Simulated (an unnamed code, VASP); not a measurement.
**Two plane-wave programs on Li2S**

```xyz
3
Lattice="0.0000 2.8540 2.8540 2.8540 0.0000 2.8540 2.8540 2.8540 0.0000" Properties=species:S:1:pos:R:3 pbc="T T T"
Li    1.4053    1.4053    1.4053
Li    4.2593    4.2593    4.2593
S     0.0000    0.0000    0.0000
```

Change from the starting cell: all Li atoms moved +0.037 Å, as atom 1 towards its neighbour atom 3 (S) at 2.472 Å.

Alike in both runs: task single point; functional r2SCAN; k mesh 8 × 8 × 8; occupations gaussian, width 0.05 eV; no spin polarisation.

|  | VASP | unnamed code |
| --- | --- | --- |
| version | VASP 6.6.1 | unnamed code |
| potentials or method | VASP PAW PBE potentials, release 64 (Li_sv, S), cutoff 830 eV | scalar-relativistic, plane waves, PAW |
| valence electrons in the cell | 12 | 12 |

|  | VASP | unnamed code | unnamed code less VASP |
| --- | --- | --- | --- |
| gap on the k mesh at the Fermi level (eV) | 3.86 | 3.88 | +0.018 |
| least direct gap on the mesh (eV) | 5.00 | 4.91 | -0.091 |
| pressure (GPa) | -0.5 | -0.4 | +0.15 |
| rms of the force components (eV/Å) | 0.060 | 0.059 | -0.0016 |

VASP's potentials were made for PBE, not for r2SCAN. Atom by atom the forces differ by 0.005 eV/Å (rms over components).

How long it took:

- unnamed code: 8.6 s of wall time on 1 thread of an Arm Neoverse V1, started by `dft run input.yaml --threads 1 --pin off --max-ram 2560MiB --backend cpu --events-out ev --progress --plain --runs-dir out`.

Each run was timed once on a host shared with other jobs, which can slow it. A run may also have computed things that aren't shown. The unnamed code was a development build. These times show the scale of the cost.
